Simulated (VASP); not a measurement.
# SiGe2 (Pa-3) in VASP: single point with r2SCAN

Aim: the single point of SiGe2 with r2SCAN.

Program: VASP 6.6.1. These are calculated values, not measurements. Logs are shortened: lines on timing, memory, paths and dates and some standing lists are left out, and cuts for length are marked.

### 1 The cell of the first run

It takes space group Pa-3 (No. 205, cubic). The conventional cell has a = 5.729 Å, b = 5.729 Å, c = 5.729 Å, α = 90.00°, β = 90.00°, γ = 90.00°. Ge (site symmetry 3) has 1 Ge at 2.17 Å and 3 Si at 2.41 Å within 2.9 Å. Within 3.2 Å of Si (site symmetry -3) lie 6 Ge at 2.41 Å.

### 2 Single point, r2SCAN

Contents of POSCAR:

```
SiGe2
1.0
    5.7292750000      0.0000000000      0.0000000000
    0.0000000000      5.7292750000      0.0000000000
    0.0000000000      0.0000000000      5.7292750000
Ge Si
8 4
Direct
    0.3904700000      0.3904700000      0.3904700000
    0.1095300000      0.6095300000      0.8904700000
    0.8904700000      0.1095300000      0.6095300000
    0.6095300000      0.8904700000      0.1095300000
    0.6095300000      0.6095300000      0.6095300000
    0.8904700000      0.3904700000      0.1095300000
    0.1095300000      0.8904700000      0.3904700000
    0.3904700000      0.1095300000      0.8904700000
    0.0000000000      0.0000000000      0.0000000000
    0.5000000000      0.0000000000      0.5000000000
    0.5000000000      0.5000000000      0.0000000000
    0.0000000000      0.5000000000      0.5000000000
```

Contents of INCAR.step1:

```
  ALGO = Normal
  EDIFF = 1E-4
  ENCUT = 520
  GGA = PE
  ISMEAR = -1
  LASPH = True
  LCHARG = False
  LREAL = False
  LWAVE = True
  NBANDS = 76
  NELM = 80
  PREC = Accurate
  SIGMA = 0.1
```

Contents of INCAR.step2:

```
  ALGO = Normal
  EDIFF = 1E-6
  ENCUT = 520
  ISIF = 2
  ISMEAR = -1
  ISTART = 1
  LASPH = True
  LCHARG = True
  LELF = True
  LMIXTAU = True
  LREAL = False
  LVHAR = True
  LWAVE = False
  METAGGA = R2SCAN
  NBANDS = 76
  NELM = 80
  PREC = Accurate
  SIGMA = 0.1
```

Contents of KPOINTS:

```
k-points
0
Gamma
  6 6 6
```

Potentials or basis: VASP PAW PBE potentials, release 64 (Ge_d, Si).

Command:

```
cat potpaw_PBE.64/Ge_d/POTCAR potpaw_PBE.64/Si/POTCAR > POTCAR
cp INCAR.step1 INCAR
mpirun -np 1 vasp_std > vasp.out
cp INCAR.step2 INCAR
mpirun -np 1 vasp_std > vasp.out
```

OUTCAR:

```text
EDIFF = 1E-6
   ENCUT = 520
   ISIF = 2
   ISMEAR = -1
   ISTART = 1
   LASPH = True
   LREAL = False
   METAGGA = R2SCAN
   NELM = 80
   PREC = Accurate

 ion  position               nearest neighbor table
   1  0.390  0.390  0.390-   5 2.17  10 2.41  11 2.41  12 2.41
   2  0.110  0.610  0.890-   6 2.17   9 2.41  11 2.41  12 2.41
   3  0.890  0.110  0.610-   7 2.17   9 2.41  10 2.41  12 2.41
   4  0.610  0.890  0.110-   8 2.17   9 2.41  10 2.41  11 2.41
   5  0.610  0.610  0.610-   1 2.17  10 2.41  11 2.41  12 2.41
   6  0.890  0.390  0.110-   2 2.17   9 2.41  11 2.41  12 2.41
   7  0.110  0.890  0.390-   3 2.17   9 2.41  10 2.41  12 2.41
   8  0.390  0.110  0.890-   4 2.17   9 2.41  10 2.41  11 2.41
   9  0.000  0.000  0.000-   2 2.41   3 2.41   4 2.41   6 2.41   7 2.41   8 2.41
  10  0.500  0.000  0.500-   1 2.41   3 2.41   4 2.41   5 2.41   7 2.41   8 2.41
  11  0.500  0.500  0.000-   1 2.41   2 2.41   4 2.41   5 2.41   6 2.41   8 2.41
  12  0.000  0.500  0.500-   1 2.41   2 2.41   3 2.41   5 2.41   6 2.41   7 2.41

  LATTYP: Found a simple cubic cell.
 ALAT       =     5.7292750000

  Lattice vectors:

 A1 = (   5.7292750000,   0.0000000000,   0.0000000000)
 A2 = (   0.0000000000,   5.7292750000,   0.0000000000)
 A3 = (   0.0000000000,   0.0000000000,   5.7292750000)

Analysis of symmetry for initial positions (statically):
=====================================================================
 Subroutine PRICEL returns:
 Original cell was already a primitive cell.

 Routine SETGRP: Setting up the symmetry group for a
 simple cubic supercell.

 Subroutine GETGRP returns: Found 24 space group operations
 (whereof  6 operations were pure point group operations)
 out of a pool of 48 trial point group operations.

The static configuration has the point symmetry S_6 .
 The point group associated with its full space group is T_h .

Analysis of symmetry for dynamics (positions and initial velocities):
=====================================================================
 Subroutine PRICEL returns:
 Original cell was already a primitive cell.

 Routine SETGRP: Setting up the symmetry group for a
 simple cubic supercell.

 Subroutine GETGRP returns: Found 24 space group operations
 (whereof  6 operations were pure point group operations)
 out of a pool of 48 trial point group operations.

The dynamic configuration has the point symmetry S_6 .
 The point group associated with its full space group is T_h .

 Subroutine INISYM returns: Found 24 space group operations
 (whereof  6 operations are pure point group operations),
 and found     1 'primitive' translations

----------------------------------------------------------------------------------------

                                     Primitive cell

  volume of cell :     188.0611

  direct lattice vectors                    reciprocal lattice vectors
     5.729275000  0.000000000  0.000000000     0.174542154  0.000000000  0.000000000
     0.000000000  5.729275000  0.000000000     0.000000000  0.174542154  0.000000000
     0.000000000  0.000000000  5.729275000     0.000000000  0.000000000  0.174542154

  length of vectors
     5.729275000  5.729275000  5.729275000     0.174542154  0.174542154  0.174542154

  position of ions in fractional coordinates (direct lattice)
     0.390470000  0.390470000  0.390470000
     0.109530000  0.609530000  0.890470000
     0.890470000  0.109530000  0.609530000
     0.609530000  0.890470000  0.109530000
     0.609530000  0.609530000  0.609530000
     0.890470000  0.390470000  0.109530000
     0.109530000  0.890470000  0.390470000
     0.390470000  0.109530000  0.890470000
     0.000000000  0.000000000  0.000000000
     0.500000000  0.000000000  0.500000000
     0.500000000  0.500000000  0.000000000
     0.000000000  0.500000000  0.500000000

  ion indices of the primitive-cell ions
   primitive index   ion index
                 1           1
                 2           2
                 3           3
                 4           4
                 5           5
                 6           6
                 7           7
                 8           8
                 9           9
                10          10
                11          11
                12          12

----------------------------------------------------------------------------------------

 KPOINTS: k-points

Automatic generation of k-mesh.
 Grid dimensions read from file:
 generate k-points for:    6    6    6

 Generating k-lattice:

  Cartesian coordinates                     Fractional coordinates (reciprocal lattice)
     0.029090359  0.000000000  0.000000000     0.166666667  0.000000000  0.000000000
     0.000000000  0.029090359  0.000000000     0.000000000  0.166666667  0.000000000
     0.000000000  0.000000000  0.029090359     0.000000000  0.000000000  0.166666667

  Length of vectors
     0.029090359  0.029090359  0.029090359

  Shift w.r.t. Gamma in fractional coordinates (k-lattice)
     0.000000000  0.000000000  0.000000000

 Subroutine IBZKPT returns following result:
 ===========================================

 Found     24 irreducible k-points:

 Following reciprocal coordinates:
            Coordinates               Weight
  0.000000  0.000000  0.000000      1.000000
  0.166667  0.000000  0.000000      6.000000
  0.333333  0.000000  0.000000      6.000000
  0.500000  0.000000  0.000000      3.000000
  0.166667  0.166667  0.000000     12.000000
  0.333333  0.166667  0.000000     12.000000
[... 16 lines left out ...]
  0.500000  0.500000  0.333333      6.000000
  0.500000  0.500000  0.500000      1.000000
   k-points           NKPTS =     24   k-points in BZ     NKDIM =     24   number of bands    NBANDS=     76
   number of dos      NEDOS =    301   number of ions     NIONS =     12
   total plane-waves  NPLWV = 110592
   dimension x,y,z NGX =    48 NGY =   48 NGZ =   48
   dimension x,y,z NGXF=    96 NGYF=   96 NGZF=   96
   ions per type =               8   4
   NGX,Y,Z   is equivalent  to a cutoff of  13.93, 13.93, 13.93 a.u.
   NGXF,Y,Z  is equivalent  to a cutoff of  27.86, 27.86, 27.86 a.u.
 SYSTEM =  unknown system
   PREC   = accura    normal or accurate (medium, high low for compatibility)
   ISTART =      1    job   : 0-new  1-cont  2-samecut
   ICHARG =      0    charge: 1-file 2-atom 10-const
   ISPIN  =      1    spin polarized calculation?
   LNONCOLLINEAR =      F non collinear calculations
   LSORBIT =      F    spin-orbit coupling
   LASPH  =      T    aspherical Exc in radial PAW
   ENCUT  =  520.0 eV  38.22 Ry    6.18 a.u.  10.65 10.65 10.65*2*pi/ulx,y,z
   NELM   =     80;   NELMIN=  2; NELMDL=  0     # of ELM steps
   EDIFF  = 0.1E-05   stopping-criterion for ELM
   LREAL  =      F    real-space projection
   EDIFFG = 0.1E-04   stopping-criterion for IOM
   NSW    =      0    number of steps for IOM
   IBRION =     -1    ionic relax: 0-MD 1-quasi-New 2-CG
   NFREE  =      0    steps in history (QN), initial steepest desc. (CG)
   ISIF   =      2    stress and relaxation
   ISYM   =      2    0-nonsym 1-usesym 2-fastsym
   POTIM  = 0.5000    time-step for ionic-motion
   TEBEG  =    0.0;   TEEND  =   0.0 temperature during run
   PSTRESS=    0.0 pullay stress
   NELECT =     128.0000    total number of electrons
   NUPDOWN=      -1.0000    fix difference up-down
   EMIN   =  10.00;   EMAX   =-10.00  energy-range for DOS
   EFERMI =   0.00;   METHOD = LEGACY
   ISMEAR =    -1;   SIGMA  =   0.10  broadening in eV -4-tet -1-fermi 0-gaus
   EFERMI_NEDOS =   21; number of points for ismear=-14 and -15
   IALGO  =     38    algorithm
   IMIX   =      4    mixing-type and parameters
     AMIX     =   0.40;   BMIX     =  1.00
     AMIX_MAG =   1.60;   BMIX_MAG =  1.00
  volume/ion in A,a.u.               =      15.67       105.76
  Fermi-wavevector in a.u.,A,eV,Ry     =   1.440053  2.721306 28.215119  2.073753
  Thomas-Fermi vector in A             =   2.558840
   LORBIT       =      0    0 simple, 1 ext, 2 COOP (PROOUT), +10 PAW based schemes
   METAGGA = R2SCAN    functional components
   LHFCALC =     F    Hartree Fock is set to
   AEXX    =    0.0000 exact exchange contribution
   IVDW    =     0    specifies the selected vdW correction
   LEPSILON=     F    determine dielectric tensor
   LRPA    =     F    only Hartree local field effects (RPA)
 non-spin polarized calculation
  energy-cutoff  :      520.00
  volume of cell :      188.06
 maximum number of plane-waves:      5105
 NGX is ok and might be reduce to    48

 number of electron     128.0000091 magnetization

 Free energy of the ion-electron system (eV)
  ---------------------------------------------------
  ext. energy  EPLUGINS =         0.00000000
  ---------------------------------------------------
  free energy    TOTEN  =      -137.86947777 eV

  energy without entropy =     -137.70009328  energy(sigma->0) =     -137.78478552

 E-fermi :   8.6338     XC(G=0): -12.5262

 val. band max:        8.5951579624   @ k =   0.3333   0.3333   0.0000
 cond. band min:       8.7018046517   @ k =   0.5000   0.3333   0.3333
 fundamental gap:      0.1066466892
 Fermi energy:         8.6338457712

 k-point     1 :       0.0000    0.0000    0.0000
  band No.  band energies     occupation
      1     -17.0472      2.00000
      2     -17.0472      2.00000
      3     -17.0472      2.00000
      4     -17.0398      2.00000
      5     -16.8404      2.00000
      6     -16.8404      2.00000
[... 68 lines left out ...]
     75      15.5831      0.00000
     76      15.5831      0.00000
[... 1815 lines left out ...]
     75      15.4615      0.00000
     76      15.4784      0.00000

------------------------ aborting loop because EDIFF is reached ----------------------------------------

  FORCE on cell =-STRESS in cart. coord.  units (eV):
  Direction    XX          YY          ZZ          XY          YZ          ZX
  --------------------------------------------------------------------------------------
  -------------------------------------------------------------------------------------
  Total       32.2697073     32.2697073     32.2697073      0.0000000     -0.0000000      0.0000000
  in kB      274.9201696    274.9201696    274.9201696      0.0000000     -0.0000000      0.0000000
  external PRESSURE =     274.9201696 kB  Pullay stress =       0.0000000 kB

 VOLUME and BASIS-vectors are now :
 -----------------------------------------------------------------------------
  energy-cutoff  :      520.00
  volume of cell :      188.06
      direct lattice vectors                 reciprocal lattice vectors
     5.729275000  0.000000000  0.000000000     0.174542154  0.000000000  0.000000000
     0.000000000  5.729275000  0.000000000     0.000000000  0.174542154  0.000000000
     0.000000000  0.000000000  5.729275000     0.000000000  0.000000000  0.174542154

 POSITION                                       TOTAL-FORCE (eV/Angst)
 -----------------------------------------------------------------------------------
      2.23711      2.23711      2.23711        -1.805587     -1.805587     -1.805587
      0.62753      3.49216      5.10175         1.805587      1.805587     -1.805587
      5.10175      0.62753      3.49216        -1.805587      1.805587      1.805587
      3.49216      5.10175      0.62753         1.805587     -1.805587      1.805587
      3.49216      3.49216      3.49216         1.805587      1.805587      1.805587
      5.10175      2.23711      0.62753        -1.805587     -1.805587      1.805587
      0.62753      5.10175      2.23711         1.805587     -1.805587     -1.805587
      2.23711      0.62753      5.10175        -1.805587      1.805587     -1.805587
      0.00000      0.00000      0.00000         0.000000     -0.000000     -0.000000
      2.86464      0.00000      2.86464         0.000000     -0.000000     -0.000000
      2.86464      2.86464      0.00000         0.000000     -0.000000     -0.000000
      0.00000      2.86464      2.86464         0.000000     -0.000000     -0.000000
 -----------------------------------------------------------------------------------
    total drift:                               -0.000000      0.000000     -0.000000

  FREE ENERGIE OF THE ION-ELECTRON SYSTEM (eV)
  ---------------------------------------------------
  free  energy   TOTEN  =      -137.8694777658 eV

  energy  without entropy=     -137.7000932758  energy(sigma->0) =     -137.78478552
```

Wall time 11 min (1 thread of Intel Xeon 6975P-C (Granite Rapids), shared host); peak memory 0.49 GiB.

Results:

| Item | Value |
| --- | --- |
| Free energy | -137.8695 eV |
| Pressure | 27.5 GPa |
| Largest force | 3.127 eV/Å |
| Band gap on the k mesh | zero (bands 64 and 65 overlap by 1.29 eV) |

Forces on the atoms (eV/Å):
```
Ge  -1.806 -1.806 -1.806
Ge   1.806  1.806 -1.806
Ge  -1.806  1.806  1.806
Ge   1.806 -1.806  1.806
Ge   1.806  1.806  1.806
Ge  -1.806 -1.806  1.806
Ge   1.806 -1.806 -1.806
Ge  -1.806  1.806 -1.806
Si   0.000  0.000  0.000
Si   0.000  0.000  0.000
Si   0.000  0.000  0.000
Si   0.000  0.000  0.000
```

Caveat: the cell stands under pressure; the PAW data sets were made with another functional, which shifts forces and pressure a little.

The gap in the log of VASP goes by the Fermi energy; the results here count the filled bands.